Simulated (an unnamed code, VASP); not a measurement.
## BaO in VASP and in the unnamed code

File INCAR:

```
SYSTEM = BaO
PREC = Accurate
ENCUT = 600
EDIFF = 1E-6
ISMEAR = 0
SIGMA = 0.01
LREAL = .False.
LASPH = .True.
NELM = 120
ALGO = Normal
ISIF = 2
LWAVE = .False.
LCHARG = .False.
GGA = PE
NBANDS = 15
GGA_COMPAT = .False.
```

KPOINTS

```
regular mesh
0
Gamma
  4 4 4
  0 0 0
```

File POSCAR:

```
BaO
1.0
    0.0000000000      2.5983813200      2.5983813200
    2.5983813200      0.0000000000      2.5983813200
    2.5983813200      2.5983813200      0.0000000000
Ba O
1 1
Direct
    0.0000000000      0.0000000000      0.0000000000
    0.5000000000      0.5000000000      0.5000000000
```

Input for the unnamed code:

```yaml
crystal:
  lattice:
    - [0.0, 2.59838132, 2.59838132]
    - [2.59838132, 0.0, 2.59838132]
    - [2.59838132, 2.59838132, 0.0]
  atoms:
    - { symbol: Ba, position: [0.0, 0.0, 0.0] }
    - { symbol: O, position: [0.5, 0.5, 0.5] }
basis:
  precision: f64
  xc_grid: 2
  ecutwfc: 700
  ecutrho_ratio: 4
kpoints:
  mp_grid: { grid: [4, 4, 4], shift: [0, 0, 0] }
hamiltonian:
  xc: pbe
  dispersion: none
  pseudopotentials:
    kind: paw
    paw:
      Ba: "pseudopotentials/Ba.paw"
      O: "pseudopotentials/O.paw"
magnetization:
  spin_polarized: false
scf:
  lower_state_search: "off"
  max_iter: 200
  occupations: { method: fixed }
  convergence: { dr2_threshold: "1e-10 eV" }
output:
  forces: true
  stress: true
  eigenvalues: true
```

Alike in both runs: task single point; functional PBE; k mesh 4 × 4 × 4; no spin polarisation.

|  | VASP | unnamed code |
| --- | --- | --- |
| version | VASP 6.6.1 | unnamed-code-dev |
| potentials or method | VASP PAW PBE potentials, release 64 (Ba_sv, O), cutoff 600 eV | hard PAW set made for 700 eV |
| occupations | gaussian, width 0.01 eV | fixed |

VASP gave:

- gap on the k mesh at the Fermi level (eV): 1.08

Problem. What did the unnamed code give for the same quantities?

Solution. gap on the k mesh at the Fermi level (eV): 1.18.

The k mesh is coarse, so the values compare programs but aren't converged. Spin-orbit coupling is off throughout.
